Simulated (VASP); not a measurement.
# Rh (Fm-3m) in VASP: further runs

The runs below take Rh through single point, relaxation of cell and atoms, with PBE, PBEsol, r2SCAN.

Program: VASP 6.6.1. These are calculated values, not measurements. Logs are shortened: lines on timing, memory, paths and dates and some standing lists are left out, and cuts for length are marked.

## 1. The cell of the first run

The structure is cubic, space group Fm-3m (No. 225). The conventional cell has a = 3.830 Å, b = 3.830 Å, c = 3.830 Å, α = 90.00°, β = 90.00°, γ = 90.00°. Within 3.6 Å of Rh (site symmetry m-3m) lie 12 Rh at 2.71 Å.

## 2. Single point, PBE

Input file INCAR:

```
  PREC = Accurate
  ENCUT = 500
  EDIFF = 1E-6
  ISMEAR = -1
  SIGMA = 0.05
  LREAL = False
  LASPH = True
  NELM = 120
  ALGO = Normal
  ISIF = 2
  LWAVE = False
  LCHARG = False
  GGA = PE
  NBANDS = 14
  GGA_COMPAT = False
```

Input file KPOINTS:

```
Automatic mesh
0
Gamma
  17 17 17
```

Input file POSCAR:

```
Rh
1.0
    0.0000000000      1.9150778652      1.9150778652
    1.9150778652      0.0000000000      1.9150778652
    1.9150778652      1.9150778652      0.0000000000
Rh
1
Direct
    0.0000000000      0.0000000000      0.0000000000
```

Potentials or basis: VASP PAW PBE potentials, release 64 (Rh_pv).

The run is started by

```
$ cat potpaw_PBE.64/Rh_pv/POTCAR > POTCAR
$ mpirun -np 1 vasp_std > vasp.out
```

OUTCAR:

```text
PREC = Accurate
   ENCUT = 500
   EDIFF = 1E-6
   ISMEAR = -1
   LREAL = False
   LASPH = True
   NELM = 120
   ISIF = 2
   GGA = PE

 ion  position               nearest neighbor table
   1  0.000  0.000  0.000-

  LATTYP: Found a face centered cubic cell.
 ALAT       =     3.8301557304

  Lattice vectors:

 A1 = (   0.0000000000,   1.9150778652,   1.9150778652)
 A2 = (   1.9150778652,   0.0000000000,   1.9150778652)
 A3 = (   1.9150778652,   1.9150778652,   0.0000000000)

Analysis of symmetry for initial positions (statically):
=====================================================================
 Subroutine PRICEL returns:
 Original cell was already a primitive cell.

 Routine SETGRP: Setting up the symmetry group for a
 face centered cubic supercell.

 Subroutine GETGRP returns: Found 48 space group operations
 (whereof 48 operations were pure point group operations)
 out of a pool of 48 trial point group operations.

The static configuration has the point symmetry O_h .

Analysis of symmetry for dynamics (positions and initial velocities):
=====================================================================
 Subroutine PRICEL returns:
 Original cell was already a primitive cell.

 Routine SETGRP: Setting up the symmetry group for a
 face centered cubic supercell.

 Subroutine GETGRP returns: Found 48 space group operations
 (whereof 48 operations were pure point group operations)
 out of a pool of 48 trial point group operations.

The dynamic configuration has the point symmetry O_h .

 Subroutine INISYM returns: Found 48 space group operations
 (whereof 48 operations are pure point group operations),
 and found     1 'primitive' translations

----------------------------------------------------------------------------------------

                                     Primitive cell

  volume of cell :      14.0472

  direct lattice vectors                    reciprocal lattice vectors
     0.000000000  1.915077865  1.915077865    -0.261085990  0.261085990  0.261085990
     1.915077865  0.000000000  1.915077865     0.261085990 -0.261085990  0.261085990
     1.915077865  1.915077865  0.000000000     0.261085990  0.261085990 -0.261085990

  length of vectors
     2.708329090  2.708329090  2.708329090     0.452214199  0.452214199  0.452214199

  position of ions in fractional coordinates (direct lattice)
     0.000000000  0.000000000  0.000000000

  ion indices of the primitive-cell ions
   primitive index   ion index
                 1           1

----------------------------------------------------------------------------------------

 KPOINTS: Automatic mesh

Automatic generation of k-mesh.
 Grid dimensions read from file:
 generate k-points for:   17   17   17

 Generating k-lattice:

  Cartesian coordinates                     Fractional coordinates (reciprocal lattice)
    -0.015357999  0.015357999  0.015357999     0.058823529  0.000000000  0.000000000
     0.015357999 -0.015357999  0.015357999     0.000000000  0.058823529  0.000000000
     0.015357999  0.015357999 -0.015357999     0.000000000  0.000000000  0.058823529

  Length of vectors
     0.026600835  0.026600835  0.026600835

  Shift w.r.t. Gamma in fractional coordinates (k-lattice)
     0.000000000  0.000000000  0.000000000

 Subroutine IBZKPT returns following result:
 ===========================================

 Found    165 irreducible k-points:

 Following reciprocal coordinates:
            Coordinates               Weight
  0.000000  0.000000  0.000000      1.000000
  0.058824  0.000000  0.000000      8.000000
  0.117647  0.000000  0.000000      8.000000
  0.176471  0.000000  0.000000      8.000000
  0.235294  0.000000  0.000000      8.000000
  0.294118  0.000000  0.000000      8.000000
[... 16 lines left out ...]
 -0.176471  0.058824  0.000000     24.000000
 -0.117647  0.058824  0.000000     24.000000
 [... further k-points ...]
   k-points           NKPTS =    165   k-points in BZ     NKDIM =    165   number of bands    NBANDS=     14
   number of dos      NEDOS =    301   number of ions     NIONS =      1
   total plane-waves  NPLWV =   8000
   dimension x,y,z NGX =    20 NGY =   20 NGZ =   20
   dimension x,y,z NGXF=    40 NGYF=   40 NGZF=   40
   ions per type =               1
   NGX,Y,Z   is equivalent  to a cutoff of  12.28, 12.28, 12.28 a.u.
   NGXF,Y,Z  is equivalent  to a cutoff of  24.55, 24.55, 24.55 a.u.
 SYSTEM =  unknown system
   PREC   = accura    normal or accurate (medium, high low for compatibility)
   ISTART =      0    job   : 0-new  1-cont  2-samecut
   ICHARG =      2    charge: 1-file 2-atom 10-const
   ISPIN  =      1    spin polarized calculation?
   LNONCOLLINEAR =      F non collinear calculations
   LSORBIT =      F    spin-orbit coupling
   LASPH  =      T    aspherical Exc in radial PAW
   ENCUT  =  500.0 eV  36.75 Ry    6.06 a.u.   4.94  4.94  4.94*2*pi/ulx,y,z
   NELM   =    120;   NELMIN=  2; NELMDL= -5     # of ELM steps
   EDIFF  = 0.1E-05   stopping-criterion for ELM
   LREAL  =      F    real-space projection
   EDIFFG = 0.1E-04   stopping-criterion for IOM
   NSW    =      0    number of steps for IOM
   IBRION =     -1    ionic relax: 0-MD 1-quasi-New 2-CG
   NFREE  =      0    steps in history (QN), initial steepest desc. (CG)
   ISIF   =      2    stress and relaxation
   ISYM   =      2    0-nonsym 1-usesym 2-fastsym
   POTIM  = 0.5000    time-step for ionic-motion
   TEBEG  =    0.0;   TEEND  =   0.0 temperature during run
   PSTRESS=    0.0 pullay stress
   NELECT =      15.0000    total number of electrons
   NUPDOWN=      -1.0000    fix difference up-down
   EMIN   =  10.00;   EMAX   =-10.00  energy-range for DOS
   EFERMI =   0.00;   METHOD = LEGACY
   ISMEAR =    -1;   SIGMA  =   0.05  broadening in eV -4-tet -1-fermi 0-gaus
   EFERMI_NEDOS =   21; number of points for ismear=-14 and -15
   IALGO  =     38    algorithm
   IMIX   =      4    mixing-type and parameters
     AMIX     =   0.40;   BMIX     =  1.00
     AMIX_MAG =   1.60;   BMIX_MAG =  1.00
  volume/ion in A,a.u.               =      14.05        94.80
  Fermi-wavevector in a.u.,A,eV,Ry     =   1.673306  3.162091 38.095693  2.799954
  Thomas-Fermi vector in A             =   2.758301
   LORBIT       =      0    0 simple, 1 ext, 2 COOP (PROOUT), +10 PAW based schemes
   GGA     = PE    functional components
   LHFCALC =     F    Hartree Fock is set to
   AEXX    =    0.0000 exact exchange contribution
   IVDW    =     0    specifies the selected vdW correction
   LEPSILON=     F    determine dielectric tensor
   LRPA    =     F    only Hartree local field effects (RPA)
 non-spin polarized calculation
  energy-cutoff  :      500.00
  volume of cell :       14.05
 maximum number of plane-waves:       369
   NGX =  9   NGY =  9   NGZ =  9

 number of electron      15.0000003 magnetization

 Free energy of the ion-electron system (eV)
  ---------------------------------------------------
  ext. energy  EPLUGINS =         0.00000000
  ---------------------------------------------------
  free energy    TOTEN  =        -7.26547626 eV

  energy without entropy =       -7.25626286  energy(sigma->0) =       -7.26086956

 E-fermi :  11.5150     XC(G=0): -13.8930

 val. band max:       11.4988356231   @ k =   0.4118   0.2353   0.0588
 cond. band min:      11.5286115078   @ k =   0.4118   0.2941   0.0588
 fundamental gap:      0.0297758847
 Fermi energy:        11.5150488354

 k-point     1 :       0.0000    0.0000    0.0000
  band No.  band energies     occupation
      1     -34.8252      2.00000
      2     -34.8252      2.00000
      3     -34.8252      2.00000
      4       3.7127      2.00000
      5       8.5392      2.00000
      6       8.5392      2.00000
      7       8.5392      2.00000
      8      10.5554      2.00000
      9      10.5554      2.00000
     10      27.5224      0.00000
     11      32.1164      0.00000
     12      32.8621      0.00000
     13      32.8621      0.00000
     14      32.8621      0.00000

 k-point     2 :       0.0588    0.0000    0.0000
  band No.  band energies     occupation
      1     -34.8489      2.00000
      2     -34.8284      2.00000
      3     -34.8284      2.00000
      4       3.8495      2.00000
      5       8.4795      2.00000
      6       8.5922      2.00000
      7       8.5922      2.00000
      8      10.5261      2.00000
      9      10.5261      2.00000
     10      27.7164      0.00000
     11      32.0713      0.00000
     12      32.1331      0.00000
     13      33.0583      0.00000
     14      33.0583      0.00000

 k-point     3 :       0.1176    0.0000    0.0000
  band No.  band energies     occupation
      1     -34.9165      2.00000
      2     -34.8377      2.00000
      3     -34.8376      2.00000
      4       4.2402      2.00000
      5       8.3338      2.00000
      6       8.7278      2.00000
      7       8.7278      2.00000
      8      10.4666      2.00000
      9      10.4666      2.00000
     10      28.2212      0.00000
     11      30.5214      0.00000
     12      32.1179      0.00000
     13      33.6243      0.00000
     14      33.6243      0.00000
[... 324 lines left out ...]
 k-point    23 :      -0.1765    0.0588    0.0000
  band No.  band energies     occupation
      1     -35.0628      2.00000
      2     -34.8796      2.00000
      3     -34.8503      2.00000
      4       5.1248      2.00000
      5       8.0882      2.00000
      6       8.9418      2.00000
      7       8.9671      2.00000
      8      10.2177      2.00000
      9      10.8020      2.00000
     10      28.1594      0.00000
     11      29.1288      0.00000
     12      32.1166      0.00000
     13      33.6755      0.00000
     14      35.6251      0.00000

 k-point    24 :      -0.1176    0.0588    0.0000
  band No.  band energies     occupation
      1     -34.9573      2.00000
      2     -34.8603      2.00000
      3     -34.8373      2.00000
      4       4.5297      2.00000
      5       8.1942      2.00000
      6       8.8227      2.00000
      7       8.8586      2.00000
      8      10.2533      2.00000
      9      10.6313      2.00000
     10      28.5575      0.00000
     11      29.9166      0.00000
     12      32.1173      0.00000
     13      33.1210      0.00000
     14      34.4846      0.00000

 [... further k-points ...]

------------------------ aborting loop because EDIFF is reached ----------------------------------------

  FORCE on cell =-STRESS in cart. coord.  units (eV):
  Direction    XX          YY          ZZ          XY          YZ          ZX
  --------------------------------------------------------------------------------------
  -------------------------------------------------------------------------------------
  Total        0.0041664      0.0041664      0.0041664     -0.0000000     -0.0000000      0.0000000
  in kB        0.4752075      0.4752075      0.4752075     -0.0000000     -0.0000000      0.0000000
  external PRESSURE =       0.4752075 kB  Pullay stress =       0.0000000 kB

 VOLUME and BASIS-vectors are now :
 -----------------------------------------------------------------------------
  energy-cutoff  :      500.00
  volume of cell :       14.05
      direct lattice vectors                 reciprocal lattice vectors
     0.000000000  1.915077865  1.915077865    -0.261085990  0.261085990  0.261085990
     1.915077865  0.000000000  1.915077865     0.261085990 -0.261085990  0.261085990
     1.915077865  1.915077865  0.000000000     0.261085990  0.261085990 -0.261085990

 POSITION                                       TOTAL-FORCE (eV/Angst)
 -----------------------------------------------------------------------------------
      0.00000      0.00000      0.00000         0.000000      0.000000      0.000000
 -----------------------------------------------------------------------------------
    total drift:                                0.000000     -0.000000     -0.000000

  FREE ENERGIE OF THE ION-ELECTRON SYSTEM (eV)
  ---------------------------------------------------
  free  energy   TOTEN  =        -7.2654762573 eV

  energy  without entropy=       -7.2562628595  energy(sigma->0) =       -7.26086956
```

Run time: 18 s. Hardware: 1 thread of Intel Xeon 8481C, shared host; peak memory 0.14 GiB.

What came out:

```
Free energy            : -7.2655 eV
Pressure               : 0.0 GPa
Band gap on the k mesh : zero (an odd number of electrons rules out a gap without spin polarisation)
```

Levels at points of the mesh, in eV from the Fermi level:
```csv
k point,band 3,band 4,band 5,band 6,band 7,band 8,band 9,band 10,band 11,band 12
"(0.00, 0.00, 0.00)",-46.34,-7.80,-2.98,-2.98,-2.98,-0.96,-0.96,16.01,20.60,21.35
```

## 3. Relaxation of cell and atoms, PBEsol

This run uses another cell than the first one, of 13.75 Å³/atom.

Input file INCAR:

```
PREC = Accurate
ENCUT = 500
EDIFF = 1E-7
ISMEAR = -1
SIGMA = 0.05
LREAL = False
LASPH = True
NELM = 120
ALGO = Normal
ISIF = 3
LWAVE = False
LCHARG = False
GGA = PS
IBRION = 2
NSW = 80
EDIFFG = -0.01
GGA_COMPAT = False
NELMIN = 4
```

Input file KPOINTS:

```
regular mesh
0
Gamma
  17 17 17
```

Input file POSCAR:

```
Rh
1.0
    0.0000000000      1.9015500000      1.9015500000
    1.9015500000      0.0000000000      1.9015500000
    1.9015500000      1.9015500000      0.0000000000
Rh
1
Direct
    0.0000000000      0.0000000000      0.0000000000
```

Potentials or basis: VASP PAW PBE potentials, release 64 (Rh_pv).

The run is started by

```
$ cat potpaw_PBE.64/Rh_pv/POTCAR > POTCAR
$ mpirun -np 1 vasp_std > vasp.out
```

It took 47 s on 1 thread of Intel Xeon 8481C, shared host; peak memory 0.15 GiB.

Results (log left out):

```
Free energy                           : -8.1445 eV
Relaxed volume                        : 13.51 Å³/atom
Relaxed cell                          : a = 2.673 Å, b = 2.673 Å, c = 2.673 Å, α = 60.00°, β = 60.00°, γ = 60.00°
Space group after relaxing (to 0.1 Å) : Fm-3m (No. 225)
Energy gained by relaxing             : 4.1 meV/atom
Ionic steps                           : 3
Pressure after relaxing               : -0.1 GPa
Band gap on the k mesh                : zero (an odd number of electrons rules out a gap without spin polarisation)
```

Step by step:
| step | energy change (eV) | largest force (eV/Å) | pressure (GPa) | volume (Å³) |
| --- | --- | --- | --- | --- |
| 1 | 0.0000 | 0.0000 | -5.18 | 13.75 |
| 2 | 0.0242 | 0.0000 | 15.47 | 12.89 |
| 3 | -0.0041 | 0.0000 | -0.09 | 13.51 |

Final structure:
```xyz
1
Lattice="0.0000 1.8901 1.8901 1.8901 0.0000 1.8901 1.8901 1.8901 0.0000" Properties=species:S:1:pos:R:3 pbc="T T T"
Rh    0.0000    0.0000    0.0000
```

Levels at points of the mesh, in eV from the Fermi level:
| k point | band 5 | band 6 | band 7 | band 8 | band 9 | band 10 |
| --- | --- | --- | --- | --- | --- | --- |
| (0.00, 0.00, 0.00) | -3.18 | -3.18 | -3.18 | -1.01 | -1.01 | 15.91 |

Caveat: the PAW data sets were made with another functional, which shifts forces and pressure a little.

## 4. Single point, r2SCAN

This run uses another cell than the first one, of 13.72 Å³/atom.

Input file POSCAR:

```
Rh
1.0
    0.0000000000      1.8999481995      1.8999481995
    1.8999481995      0.0000000000      1.8999481995
    1.8999481995      1.8999481995      0.0000000000
Rh
1
Direct
    0.0000000000      0.0000000000      0.0000000000
```

Input file INCAR.step1:

```
SYSTEM = Rh
PREC = Accurate
ENCUT = 550
ISMEAR = -1
SIGMA = 0.05
LREAL = .FALSE.
LASPH = .TRUE.
NELM = 120
NBANDS = 14
GGA = PE
ALGO = Normal
EDIFF = 1E-5
LWAVE = .TRUE.
LCHARG = .FALSE.
GGA_COMPAT = .FALSE.
```

Input file INCAR.step2:

```
SYSTEM = Rh
PREC = Accurate
ENCUT = 550
EDIFF = 1E-6
ISMEAR = -1
SIGMA = 0.05
LREAL = .FALSE.
LASPH = .TRUE.
NELM = 120
ALGO = Normal
ISIF = 2
LWAVE = .FALSE.
LCHARG = .FALSE.
METAGGA = R2SCAN
LMIXTAU = .TRUE.
NBANDS = 14
ISTART = 1
GGA_COMPAT = .FALSE.
```

Input file KPOINTS:

```
Automatic mesh
0
G
  17 17 17
  0 0 0
```

The run is started by

```
$ cat potpaw_PBE.64/Rh_pv/POTCAR > POTCAR
$ cp INCAR.step1 INCAR
$ mpirun -np 1 vasp_std > vasp.out
$ cp INCAR.step2 INCAR
$ mpirun -np 1 vasp_std > vasp.out
```

Wall time 1.7 min (1 thread of Intel Xeon 8481C, shared host); peak memory 0.16 GiB.

It converged, with:

* Free energy: -24.1440 eV
* Pressure: 1.1 GPa
* Band gap on the k mesh: zero (an odd number of electrons rules out a gap without spin polarisation)

Levels at points of the mesh, in eV from the Fermi level:
```csv
k point,band 3,band 4,band 5,band 6,band 7,band 8,band 9,band 10,band 11,band 12
"(0.00, 0.00, 0.00)",-47.79,-8.20,-3.18,-3.18,-3.18,-1.07,-1.07,16.71,17.39,22.48
```

Caveat: an empty level that is flat over the whole mesh can mark a ghost state of the potentials, or a narrow d or f band; the PAW data sets were made with another functional, which shifts forces and pressure a little.

## 5. Overview

| task | level | cell | cutoff (eV) | gap on the mesh (eV) | pressure (GPa) |
| --- | --- | --- | --- | --- | --- |
| single point | PBE | a = 2.708 Å, angles 60.0°, 1 atom | 500 | none | 0.0 |
| relaxation of cell and atoms | PBEsol | relaxed from a = 2.689 Å, angles 60.0°, 1 atom | 500 | none | -0.1 |
| single point | r2SCAN | a = 2.687 Å, angles 60.0°, 1 atom | 550 | none | 1.1 |

Alike in all rows: potentials or basis VASP PAW PBE potentials, release 64 (Rh_pv); no spin polarisation; k mesh 17 × 17 × 17; smearing fermi-dirac 0.05 eV.

Caveats: the PAW data sets were made with another functional, which shifts forces and pressure a little (at least some runs); an empty level that is flat over the whole mesh can mark a ghost state of the potentials, or a narrow d or f band (at least some runs).

Total energies depend on the potentials used, so only differences within one code and one set of settings carry meaning.

The gap in the log of VASP goes by the Fermi energy; the results here count the filled bands.